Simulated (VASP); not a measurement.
# Mg (P4/mmm) in VASP: a series of runs

Runs on Mg. Level: PBE. Tasks: single point, relaxation of cell and atoms.

Program: VASP 6.6.1. These are calculated values, not measurements. Logs are shortened: lines on timing, memory, paths and dates and some standing lists are left out, and cuts for length are marked.

### 1 The cell of the first run

Symmetry: P4/mmm, No. 123, tetragonal system. Conventional cell: a = 2.940 Å, b = 2.940 Å, c = 3.012 Å, α = 90.00°, β = 90.00°, γ = 90.00°. Mg (site symmetry 4/mmm) has 6 Mg at 2.94 to 3.01 Å within 3.9 Å.

### 2 Single point, PBE

INCAR reads:

```
ALGO = Normal ; EDIFF = 1E-7
ENCUT = 520 ; GGA = PE
ISIF = 2 ; ISMEAR = 0
LASPH = True ; LCHARG = False
LREAL = False ; LWAVE = False
NBANDS = 7 ; NELM = 100
PREC = Accurate ; SIGMA = 0.1
```

KPOINTS reads:

```
k-points
0
Gamma
  6 6 6
```

POSCAR reads:

```
Mg
1.0
    2.9395727363      0.0000000000      0.0000000000
    0.0000000000      2.9395727363      0.0000000000
    0.0000000000      0.0000000000      3.0118736244
Mg
1
Direct
    0.0000000000      0.0000000000      0.0000000000
```

Potentials or basis: VASP PAW PBE potentials, release 64 (Mg).

The run is started by

```console
$ cat potpaw_PBE.64/Mg/POTCAR > POTCAR
$ mpirun -np 1 vasp_std > vasp.out
```

OUTCAR:

```text
EDIFF = 1E-7
   ENCUT = 520
   GGA = PE
   ISIF = 2
   ISMEAR = 0
   LASPH = True
   LREAL = False
   NELM = 100
   PREC = Accurate

 ion  position               nearest neighbor table
   1  0.000  0.000  0.000-

  LATTYP: Found a simple tetragonal cell.
 ALAT       =     2.9395727363
 C/A-ratio  =     1.0245957133

  Lattice vectors:

 A1 = (   2.9395727363,   0.0000000000,   0.0000000000)
 A2 = (   0.0000000000,   2.9395727363,   0.0000000000)
 A3 = (   0.0000000000,   0.0000000000,   3.0118736244)

Analysis of symmetry for initial positions (statically):
=====================================================================
 Subroutine PRICEL returns:
 Original cell was already a primitive cell.

 Routine SETGRP: Setting up the symmetry group for a
 simple tetragonal supercell.

 Subroutine GETGRP returns: Found 16 space group operations
 (whereof 16 operations were pure point group operations)
 out of a pool of 16 trial point group operations.

The static configuration has the point symmetry D_4h.

Analysis of symmetry for dynamics (positions and initial velocities):
=====================================================================
 Subroutine PRICEL returns:
 Original cell was already a primitive cell.

 Routine SETGRP: Setting up the symmetry group for a
 simple tetragonal supercell.

 Subroutine GETGRP returns: Found 16 space group operations
 (whereof 16 operations were pure point group operations)
 out of a pool of 16 trial point group operations.

The dynamic configuration has the point symmetry D_4h.

 Subroutine INISYM returns: Found 16 space group operations
 (whereof 16 operations are pure point group operations),
 and found     1 'primitive' translations

----------------------------------------------------------------------------------------

                                     Primitive cell

  volume of cell :      26.0259

  direct lattice vectors                    reciprocal lattice vectors
     2.939572736  0.000000000  0.000000000     0.340185493  0.000000000  0.000000000
     0.000000000  2.939572736  0.000000000     0.000000000  0.340185493  0.000000000
     0.000000000  0.000000000  3.011873624     0.000000000  0.000000000  0.332019243

  length of vectors
[... 71 lines left out ...]
   PREC   = accura    normal or accurate (medium, high low for compatibility)
   ISTART =      0    job   : 0-new  1-cont  2-samecut
   ICHARG =      2    charge: 1-file 2-atom 10-const
   ISPIN  =      1    spin polarized calculation?
   LNONCOLLINEAR =      F non collinear calculations
   LSORBIT =      F    spin-orbit coupling
   LASPH  =      T    aspherical Exc in radial PAW
   ENCUT  =  520.0 eV  38.22 Ry    6.18 a.u.   5.47  5.47  5.60*2*pi/ulx,y,z
   NELM   =    100;   NELMIN=  2; NELMDL= -5     # of ELM steps
   EDIFF  = 0.1E-06   stopping-criterion for ELM
   LREAL  =      F    real-space projection
   EDIFFG = 0.1E-05   stopping-criterion for IOM
   NSW    =      0    number of steps for IOM
   IBRION =     -1    ionic relax: 0-MD 1-quasi-New 2-CG
   NFREE  =      0    steps in history (QN), initial steepest desc. (CG)
   ISIF   =      2    stress and relaxation
   ISYM   =      2    0-nonsym 1-usesym 2-fastsym
   POTIM  = 0.5000    time-step for ionic-motion
   TEBEG  =    0.0;   TEEND  =   0.0 temperature during run
   PSTRESS=    0.0 pullay stress
   NELECT =       2.0000    total number of electrons
   NUPDOWN=      -1.0000    fix difference up-down
   EMIN   =  10.00;   EMAX   =-10.00  energy-range for DOS
   EFERMI =   0.00;   METHOD = LEGACY
   ISMEAR =     0;   SIGMA  =   0.10  broadening in eV -4-tet -1-fermi 0-gaus
   EFERMI_NEDOS =   21; number of points for ismear=-14 and -15
   IALGO  =     38    algorithm
   IMIX   =      4    mixing-type and parameters
     AMIX     =   0.40;   BMIX     =  1.00
     AMIX_MAG =   1.60;   BMIX_MAG =  1.00
  volume/ion in A,a.u.               =      26.03       175.63
  Fermi-wavevector in a.u.,A,eV,Ry     =   0.696012  1.315271  6.591098  0.484432
  Thomas-Fermi vector in A             =   1.778943
   LORBIT       =      0    0 simple, 1 ext, 2 COOP (PROOUT), +10 PAW based schemes
   GGA     = PE    functional components
   LHFCALC =     F    Hartree Fock is set to
   AEXX    =    0.0000 exact exchange contribution
   IVDW    =     0    specifies the selected vdW correction
   LEPSILON=     F    determine dielectric tensor
   LRPA    =     F    only Hartree local field effects (RPA)
 non-spin polarized calculation
 Gauss-broadening in eV      SIGMA  =   0.10
  energy-cutoff  :      520.00
  volume of cell :       26.03
 maximum number of plane-waves:       723
 NGX is ok and might be reduce to    24

 number of electron       2.0000000 magnetization

 Free energy of the ion-electron system (eV)
  ---------------------------------------------------
  ext. energy  EPLUGINS =         0.00000000
  ---------------------------------------------------
  free energy    TOTEN  =        -1.10841662 eV

  energy without entropy =       -1.10414164  energy(sigma->0) =       -1.10627913

 E-fermi :   1.9548     XC(G=0):  -8.0739

 val. band max:        1.7710718671   @ k =   0.3333   0.1667   0.5000
 cond. band min:       1.9722029135   @ k =   0.5000   0.1667   0.3333
 fundamental gap:      0.2011310465
 Fermi energy:         1.9547760982

 k-point     1 :       0.0000    0.0000    0.0000
  band No.  band energies     occupation
      1      -4.4343      2.00000
      2      10.0698      0.00000
      3      10.4506      0.00000
      4      11.2910      0.00000
      5      12.1185      0.00000
      6      12.1185      0.00000
      7      16.5070      0.00000
[... 221 lines left out ...]
 k-point    24 :       0.5000    0.0000    0.3333
  band No.  band energies     occupation
      1       1.5095      2.00000
      2       1.6339      1.99999
      3       6.6943      0.00000
      4       7.0270      0.00000
      5      17.0826      0.00000
      6      17.1441      0.00000
      7      18.5374      0.00000

 [... further k-points ...]
[... 5 lines left out ...]
  --------------------------------------------------------------------------------------
  -------------------------------------------------------------------------------------
  Total        0.2991454      0.2991454      0.3298633      0.0000000      0.0000000      0.0000000
  in kB       18.4156800     18.4156800     20.3067028      0.0000000      0.0000000      0.0000000
  external PRESSURE =      19.0460209 kB  Pullay stress =       0.0000000 kB

 VOLUME and BASIS-vectors are now :
 -----------------------------------------------------------------------------
  energy-cutoff  :      520.00
  volume of cell :       26.03
      direct lattice vectors                 reciprocal lattice vectors
     2.939572736  0.000000000  0.000000000     0.340185493  0.000000000  0.000000000
     0.000000000  2.939572736  0.000000000     0.000000000  0.340185493  0.000000000
     0.000000000  0.000000000  3.011873624     0.000000000  0.000000000  0.332019243

 POSITION                                       TOTAL-FORCE (eV/Angst)
 -----------------------------------------------------------------------------------
      0.00000      0.00000      0.00000         0.000000      0.000000      0.000000
 -----------------------------------------------------------------------------------
    total drift:                                0.000000      0.000000      0.000000

  FREE ENERGIE OF THE ION-ELECTRON SYSTEM (eV)
  ---------------------------------------------------
  free  energy   TOTEN  =        -1.1084166249 eV

  energy  without entropy=       -1.1041416423  energy(sigma->0) =       -1.10627913
```

Run time: 8 s. Hardware: 1 thread of Intel Xeon Platinum 8259CL at 2.50GHz (Skylake/Cascade Lake), shared host; peak memory 0.13 GiB.

What came out:

```
Free energy            : -1.1084 eV
Pressure               : 1.9 GPa
Band gap on the k mesh : zero (bands 1 and 2 overlap by 6.80 eV)
```

Stress tensor (GPa, compression positive):
```
1.84 0.00 0.00
0.00 1.84 0.00
0.00 0.00 2.03
```

### 3 Single point, PBE

This run uses another cell than the first one, of 27.56 Å³/atom.

INCAR reads:

```
ALGO = Fast
EDIFF = 1E-6
ENCUT = 520
GGA = PE
ISIF = 2
ISMEAR = 0
LASPH = T
LCHARG = F
LREAL = F
LWAVE = F
NBANDS = 7
NELM = 60
PREC = Accurate
SIGMA = 0.1
```

KPOINTS reads:

```
k-points
0
Gamma
  18 18 18
```

POSCAR reads:

```
Mg
1.0
    3.0201518811      0.0000000000      0.0000000000
    0.0000000000      3.0201518811      0.0000000000
    0.0000000000      0.0000000000      3.0216102184
Mg
1
Direct
    0.0000000000      0.0000000000      0.0000000000
```

Potentials or basis: VASP PAW PBE potentials, release 64 (Mg).

The run is started by

```console
$ cat potpaw_PBE.64/Mg/POTCAR > POTCAR
$ mpirun -np 1 vasp_std > vasp.out
```

Run time: 50 s. Hardware: 1 thread of Intel Xeon Platinum 8259CL at 2.50GHz (Skylake/Cascade Lake), shared host; peak memory 0.23 GiB.

The run converged. Its results:

```yaml
Free_energy: -1.1239 eV
Pressure: -0.1 GPa
Band_gap_on_the_k_mesh: zero (bands 1 and 2 overlap by 6.43 eV)
```

Levels at points of the mesh, in eV from the Fermi level:
```
           k point  band 1  band 2  band 3  band 4  band 5
(0.00, 0.00, 0.00)   -6.17    8.11    8.11    9.46    9.48
(0.50, 0.00, 0.00)   -2.33   -1.91   10.51   12.82   12.84
(0.50, 0.50, 0.00)    1.32    1.32    2.03    2.71   15.51
(0.00, 0.00, 0.50)   -2.34   -1.92   10.51   12.83   12.83
(0.50, 0.00, 0.50)    1.32    1.32    2.03    2.71   15.51
(0.50, 0.50, 0.50)    4.51    4.51    4.52    5.70    5.71
```

### 4 Relaxation of cell and atoms, PBE

INCAR reads:

```
SYSTEM = Mg
PREC = Accurate
ENCUT = 600
EDIFF = 1E-6
ISMEAR = 0
SIGMA = 0.1
LREAL = .False.
LASPH = .True.
NELM = 80
ALGO = Normal
ISIF = 3
LWAVE = .False.
LCHARG = .False.
GGA = PE
IBRION = 2
NSW = 100
EDIFFG = -0.01
```

KPOINTS reads:

```
Automatic mesh
0
Gamma
  18 18 18
  0 0 0
```

POSCAR reads:

```
Mg
1.0
    2.9395727363      0.0000000000      0.0000000000
    0.0000000000      2.9395727363      0.0000000000
    0.0000000000      0.0000000000      3.0118736244
Mg
1
Direct
    0.0000000000      0.0000000000      0.0000000000
```

The run is started by

```console
$ cat potpaw_PBE.64/Mg/POTCAR > POTCAR
$ mpirun -np 1 vasp_std > vasp.out
```

Run time: 1.7 min. Hardware: 1 thread of Intel Xeon Platinum 8259CL at 2.50GHz (Skylake/Cascade Lake), shared host; peak memory 0.23 GiB.

The run converged. Its results:

| Property | Result |
| --- | --- |
| Free energy | -1.1240 eV |
| Relaxed volume | 27.45 Å³/atom |
| Relaxed cell | a = 3.016 Å, b = 3.016 Å, c = 3.017 Å, α = 90.00°, β = 90.00°, γ = 90.00° |
| Space group after relaxing (to 0.1 Å) | Pm-3m (No. 221) |
| Energy gained by relaxing | 7.9 meV/atom |
| Ionic steps | 7 |
| Pressure after relaxing | 0.0 GPa |
| Band gap on the k mesh | zero (bands 1 and 2 overlap by 6.45 eV) |

The path:
```csv
step,energy change (eV),largest force (eV/Å),pressure (GPa),volume (Å³)
1,0.0000,0.0000,1.43,26.03
2,-0.0065,0.0000,0.52,26.91
3,-0.0077,0.0000,-0.15,27.67
4,-0.0078,0.0000,-0.06,27.56
5,-0.0078,0.0000,-0.04,27.53
6,-0.0078,0.0000,-0.01,27.50
7,-0.0079,0.0000,0.03,27.45
```

Final structure:
```
Mg
1.0
     3.01617    0.00000    0.00000
     0.00000    3.01617    0.00000
     0.00000    0.00000    3.01732
Mg
1
Direct
  0.00000 0.00000 0.00000
```

Levels at points of the mesh, in eV from the Fermi level:
```
           k point  band 1  band 2  band 3  band 4  band 5
(0.00, 0.00, 0.00)   -6.19    8.12    8.13    9.49    9.50
(0.50, 0.00, 0.00)   -2.34   -1.92   10.53   12.86   13.08
(0.50, 0.50, 0.00)    1.33    1.33    2.05    2.70   15.54
(0.00, 0.00, 0.50)   -2.34   -1.92   10.53   12.87   12.87
(0.50, 0.00, 0.50)    1.32    1.33    2.04    2.70   15.55
(0.50, 0.50, 0.50)    4.53    4.53    4.53    5.71    5.71
```

### 5 The runs side by side

```tsv
task	cell	k mesh	cutoff (eV)	gap on the mesh (eV)	pressure (GPa)
single point	a = 2.940, b = 2.940, c = 3.012 Å, 1 atom	6 × 6 × 6	520	none	1.9
single point	a = 3.020, b = 3.020, c = 3.022 Å, 1 atom	18 × 18 × 18	520	none	-0.1
relaxation of cell and atoms	relaxed from a = 2.940, b = 2.940, c = 3.012 Å, 1 atom	18 × 18 × 18	600	none	0.0
```

Alike in all rows: level PBE; potentials or basis VASP PAW PBE potentials, release 64 (Mg); no spin polarisation; smearing gaussian 0.1 eV.

Absolute energies hang on the potentials; compare differences alone.

The gap in the log of VASP goes by the Fermi energy; the results here count the filled bands.